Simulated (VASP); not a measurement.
# Zn2C (P1) in VASP: single point with PBEsol

Aim: the single point of Zn2C with PBEsol.

Everything below comes from runs of VASP 6.6.1. Logs are shortened: lines on timing, memory, paths and dates and some standing lists are left out, and cuts for length are marked.

### Step 1. The cell of the first run

The typed cell holds 24 atoms: a = 7.383 Å, b = 7.383 Å, c = 7.383 Å, α = 60.00°, β = 60.00°, γ = 60.00°.

### Step 2. Single point, PBEsol

The input, INCAR:

```
ALGO     = Normal         # electronic algorithm
EDIFF    = 1E-7           # SCF threshold, eV
ENCUT    = 520            # plane-wave cutoff, eV
GGA      = PS             # functional
ISIF     = 2              # what is computed and relaxed
ISMEAR   = -1             # smearing method
LASPH    = True           # aspherical terms in the spheres
LCHARG   = True           # write CHGCAR
LELF     = True           # ELF
LREAL    = Auto         
LVHAR    = True         
LWAVE    = False          # write WAVECAR
NBANDS   = 130            # bands
NELM     = 100            # most SCF steps
PREC     = Accurate       # precision mode
SIGMA    = 0.086          # smearing width, eV
```

The input, KPOINTS:

```
k-points
0
Gamma
  2 2 2
```

The input, POSCAR:

```
Zn2C
1.0
    0.0000000000      5.2204560000      5.2204560000
    5.2204560000      0.0000000000      5.2204560000
    5.2204560000      5.2204560000      0.0000000000
C Zn
8 16
Direct
   -0.0220505642      0.0041115182      0.0028593288
   -0.0192818405      0.0092470849      0.4824670489
    0.0069671117      0.5397284260     -0.0313766652
    0.0224611605      0.5106202408      0.4690815323
    0.4469995533      0.0406325616     -0.0156387680
    0.4519404052      0.0216576866      0.5335487934
    0.5218538381      0.5158150935     -0.0353095592
    0.5217341167      0.5153911842      0.4875411267
    0.0854248173      0.1604207563      0.1255343403
    0.4001785476      0.3467732512      0.3925853412
    0.1201875851      0.1340930754      0.6253712319
    0.3628197422      0.3925612054      0.8425243887
    0.1939564283      0.5390521441      0.1399770442
    0.3676669241      0.8985036939      0.3828834110
    0.1122619365      0.6471337944      0.5785440008
    0.3477354277      0.8591669961      0.9193540756
    0.6161366938      0.1086124469      0.1031228881
    0.8634906606      0.3756407486      0.4165176375
    0.6083314369      0.0936419156      0.6481068895
    0.9013362051      0.3654855055      0.8455587022
    0.6878272703      0.5201834859      0.1542780937
    0.8830764018      0.8822134503      0.3564212590
    0.6144484313      0.6770015876      0.6045730488
    0.8841531276      0.8560258912      0.8738980848
```

Potentials or basis: VASP PAW PBE potentials, release 64 (C, Zn).

Command:

```sh
$ cat potpaw_PBE.64/C/POTCAR potpaw_PBE.64/Zn/POTCAR > POTCAR
$ mpirun -np 1 vasp_std > vasp.out
```

OUTCAR:

```text
EDIFF = 1E-7
   ENCUT = 520
   GGA = PS
   ISIF = 2
   ISMEAR = -1
   LASPH = True
   LREAL = Auto
   NELM = 100
   PREC = Accurate

 ion  position               nearest neighbor table
   1  0.978  0.004  0.003-  22 2.14  17 2.19  20 2.20  16 2.24  24 2.24  11 2.28   9 2.34
   2  0.981  0.009  0.482-  22 2.12   9 2.16  15 2.19  18 2.25  19 2.26  14 2.35  24 2.37  11 2.46

   3  0.007  0.540  0.969-  24 1.91  21 2.09  12 2.16  13 2.29   9 2.31  15 2.37  20 2.44
   4  0.022  0.511  0.469-  15 2.03  13 2.06  18 2.13  22 2.24  20 2.27  11 2.28  10 2.30  23 2.47

   5  0.447  0.041  0.984-  19 2.07  16 2.13  12 2.13  17 2.18   9 2.18  14 2.43
   6  0.452  0.022  0.534-  10 1.99  11 2.00  19 2.09  23 2.11  14 2.17  16 2.34
   7  0.522  0.516  0.965-  13 2.06  16 2.12  23 2.19  20 2.29  21 2.29  12 2.44  17 2.47
   8  0.522  0.515  0.488-  18 2.08  21 2.12  12 2.16  23 2.25  14 2.32  10 2.34  15 2.49
   9  0.085  0.160  0.126-   2 2.16   5 2.18   3 2.31   1 2.34  20 2.46  22 2.53  18 2.67  16 2.67
                            12 2.67  21 2.80  14 2.82
  10  0.400  0.347  0.393-   6 1.99   4 2.30   8 2.34  13 2.42  19 2.43  21 2.44  11 2.59  15 2.59
                            17 2.78
  11  0.120  0.134  0.625-   6 2.00   1 2.28   4 2.28  20 2.36  18 2.44   2 2.46  14 2.50  10 2.59
                            24 2.69  16 2.74
  12  0.363  0.393  0.843-   5 2.13   3 2.16   8 2.16  13 2.42   7 2.44  19 2.60   9 2.67  15 2.69
                            17 2.69  23 2.81
  13  0.194  0.539  0.140-   4 2.06   7 2.06   3 2.29  12 2.42  10 2.42  16 2.55  18 2.66  22 2.97
                            24 3.02
  14  0.368  0.899  0.383-   6 2.17   8 2.32   2 2.35  17 2.43   5 2.43  23 2.45  11 2.50  15 2.68
                             9 2.82
  15  0.112  0.647  0.579-   4 2.03   2 2.19  22 2.36   3 2.37   8 2.49  20 2.59  10 2.59  24 2.66
                            14 2.68  12 2.69
  16  0.348  0.859  0.919-   7 2.12   5 2.13   1 2.24   6 2.34  13 2.55  19 2.59  23 2.64   9 2.67
[... 11 lines left out ...]
  22  0.883  0.882  0.356-   2 2.12   1 2.14   4 2.24  15 2.36  23 2.49   9 2.53  19 2.65  17 2.73
                            13 2.97
  23  0.614  0.677  0.605-   6 2.11   7 2.19   8 2.25  14 2.45   4 2.47  22 2.49  18 2.59  16 2.64
                            20 2.78  12 2.81
  24  0.884  0.856  0.874-   3 1.91   1 2.24   2 2.37  17 2.52  19 2.63  15 2.66  11 2.69  21 2.83
                            13 3.02

  LATTYP: Found a face centered cubic cell.
 ALAT       =    10.4409120000

  Lattice vectors:

 A1 = (   0.0000000000,   5.2204560000,   5.2204560000)
 A2 = (   5.2204560000,   0.0000000000,   5.2204560000)
 A3 = (   5.2204560000,   5.2204560000,   0.0000000000)

Analysis of symmetry for initial positions (statically):
=====================================================================
 Subroutine PRICEL returns:
 Original cell was already a primitive cell.

 Routine SETGRP: Setting up the symmetry group for a
 face centered cubic supercell.

 Subroutine GETGRP returns: Found  1 space group operations
 (whereof  1 operations were pure point group operations)
[... 159 lines left out ...]
   EFERMI_NEDOS =   21; number of points for ismear=-14 and -15
   IALGO  =     38    algorithm
   IMIX   =      4    mixing-type and parameters
     AMIX     =   0.40;   BMIX     =  1.00
     AMIX_MAG =   1.60;   BMIX_MAG =  1.00
  volume/ion in A,a.u.               =      11.86        80.01
  Fermi-wavevector in a.u.,A,eV,Ry     =   1.511608  2.856524 31.088734  2.284958
  Thomas-Fermi vector in A             =   2.621642
   LORBIT       =      0    0 simple, 1 ext, 2 COOP (PROOUT), +10 PAW based schemes
   GGA     = PS    functional components
   LHFCALC =     F    Hartree Fock is set to
   AEXX    =    0.0000 exact exchange contribution
   IVDW    =     0    specifies the selected vdW correction
   LEPSILON=     F    determine dielectric tensor
   LRPA    =     F    only Hartree local field effects (RPA)
 non-spin polarized calculation
  energy-cutoff  :      520.00
  volume of cell :      284.55
 maximum number of plane-waves:      7727
 NGX is ok and might be reduce to    56

 number of electron     223.9999986 magnetization

 Free energy of the ion-electron system (eV)
  ---------------------------------------------------
  ext. energy  EPLUGINS =         0.00000000
  ---------------------------------------------------
  free energy    TOTEN  =       -82.16109451 eV

  energy without entropy =      -82.11791200  energy(sigma->0) =      -82.13950325

 E-fermi :   4.1644     XC(G=0): -12.0228

 val. band max:        4.0483271499   @ k =   0.0000   0.0000   0.0000
 cond. band min:       4.2128091734   @ k =   0.0000   0.0000   0.0000
 fundamental gap:      0.1644820235
 Fermi energy:         4.1644484315

 k-point     1 :       0.0000    0.0000    0.0000
  band No.  band energies     occupation
      1      -9.7288      2.00000
      2      -8.2462      2.00000
      3      -8.0729      2.00000
      4      -7.7187      2.00000
      5      -7.6085      2.00000
      6      -7.3489      2.00000
[... 1005 lines left out ...]
    123       7.9724      0.00000
    124       8.1118      0.00000
 [bands above 124 left out]

------------------------ aborting loop because EDIFF is reached ----------------------------------------

  FORCE on cell =-STRESS in cart. coord.  units (eV):
  Direction    XX          YY          ZZ          XY          YZ          ZX
  --------------------------------------------------------------------------------------
  -------------------------------------------------------------------------------------
  Total       -1.6863017      0.6020134     -3.8093226     -1.9845390     -3.9800580      0.5162811
  in kB       -9.4949031      3.3897013    -21.4488010    -11.1741607    -22.4101449      2.9069765
  external PRESSURE =      -9.1846676 kB  Pullay stress =       0.0000000 kB

 VOLUME and BASIS-vectors are now :
 -----------------------------------------------------------------------------
  energy-cutoff  :      520.00
  volume of cell :      284.55
      direct lattice vectors                 reciprocal lattice vectors
     0.000000000  5.220456000  5.220456000    -0.095777074  0.095777074  0.095777074
     5.220456000  0.000000000  5.220456000     0.095777074 -0.095777074  0.095777074
     5.220456000  5.220456000  0.000000000     0.095777074  0.095777074 -0.095777074

 POSITION                                       TOTAL-FORCE (eV/Angst)
 -----------------------------------------------------------------------------------
      0.03639      5.12027      5.12681         0.184679     -0.590165      0.235112
      2.56697      7.63849      5.16807         0.528429      0.327571      0.130729
      7.87428      5.09303      2.85400        -1.201126      0.720917     -0.825596
      5.11449      2.56608      2.78293        -0.006356     -0.019070     -0.518699
      5.35093      7.47236      2.54566         0.734012      0.654764      0.092128
      2.89843      5.14470      2.47240        -1.173707      0.274658     -0.030581
[... 16 lines left out ...]
      6.69040      6.36385      6.74196        -0.029597      0.714922     -0.846797
      9.03099      9.17783      9.08453         0.837081     -0.378953      0.762620
 -----------------------------------------------------------------------------------
    total drift:                                0.003750      0.003141      0.010589

  FREE ENERGIE OF THE ION-ELECTRON SYSTEM (eV)
  ---------------------------------------------------
  free  energy   TOTEN  =       -82.1610945114 eV

  energy  without entropy=      -82.1179119951  energy(sigma->0) =      -82.13950325
```

OSZICAR:

```text
N       E                     dE             d eps       ncg     rms          rms(c)
DAV:   1     0.231330639329E+04    0.23133E+04   -0.98581E+04  2080   0.263E+03
[... 13 lines left out ...]
DAV:  15    -0.821611632901E+02    0.25400E-03   -0.71440E-04  2616   0.158E-01    0.659E-02
DAV:  16    -0.821611260898E+02    0.37200E-04   -0.14551E-04  2384   0.506E-02    0.467E-02
DAV:  17    -0.821611006558E+02    0.25434E-04   -0.39477E-05  3496   0.652E-02    0.274E-02
DAV:  18    -0.821610937872E+02    0.68686E-05   -0.30148E-05  3432   0.457E-02    0.102E-02
DAV:  19    -0.821610941965E+02   -0.40935E-06   -0.77526E-06  2440   0.263E-02    0.428E-03
DAV:  20    -0.821610944920E+02   -0.29545E-06   -0.16132E-06  2248   0.834E-03    0.360E-03
DAV:  21    -0.821610945114E+02   -0.19387E-07   -0.34155E-07  1624   0.746E-03
   1 F= -.82161095E+02 E0= -.82139503E+02  d E =-.431825E-01
```

stdout:

```text
POSCAR found type information on POSCAR C Zn
 POSCAR found :  2 types and      24 ions
 scaLAPACK will be used
 -----------------------------------------------------------------------------
|                                                                             |
|                                                                             |
|     You enforced a specific xc type in the INCAR file but a different       |
|     I HOPE YOU KNOW WHAT YOU ARE DOING!                                     |
|                                                                             |
 -----------------------------------------------------------------------------

 LDA part: xc-table for (Slater+PW92), standard interpolation
 POSCAR, INCAR and KPOINTS ok, starting setup
 FFT: planning ... GRIDC
 FFT: planning ... GRID_SOFT
 FFT: planning ... GRID
 WAVECAR not read
 entering main loop
```

Wall time 9.9 min (1 thread of Intel Xeon 6975P-C (Granite Rapids), shared host); peak memory 0.51 GiB.

Results:

```yaml
Free_energy: -82.1611 eV
Pressure: -0.9 GPa
Largest_force: 1.806 eV/Å
Band_gap_on_the_k_mesh: 0.16 eV
```

Forces on the atoms (eV/Å):
```
C    0.185 -0.590  0.235
C    0.528  0.328  0.131
C   -1.201  0.721 -0.826
C   -0.006 -0.019 -0.519
C    0.734  0.655  0.092
C   -1.174  0.275 -0.031
C   -0.126  0.800 -0.012
C    0.162 -0.683 -0.039
Zn  -0.284  0.677  0.505
Zn   0.445 -0.270  0.664
Zn  -0.112  0.399 -1.091
Zn  -0.702 -0.094  0.148
Zn   0.328 -1.209 -0.123
Zn  -1.267 -0.892 -0.810
Zn   0.690  1.564  0.585
Zn   0.380  0.275  0.031
Zn  -0.035 -0.306  0.801
Zn   0.056  0.307 -0.312
Zn   0.060  1.045  0.443
Zn   0.742 -0.687 -0.536
Zn   0.461 -1.447  0.489
Zn  -0.670 -1.183  0.259
Zn  -0.030  0.715 -0.847
Zn   0.837 -0.379  0.763
```

Stress tensor (GPa, compression positive):
```
-0.95 -1.12  0.29
-1.12  0.34 -2.24
 0.29 -2.24 -2.14
```

Caveat: the k points lie up to 0.52 Å⁻¹ apart; the atoms stand as in a frame of molecular dynamics; the structure was generated, so it needn't be the stable form of Zn2C; the PAW data sets were made with another functional, which shifts forces and pressure a little.
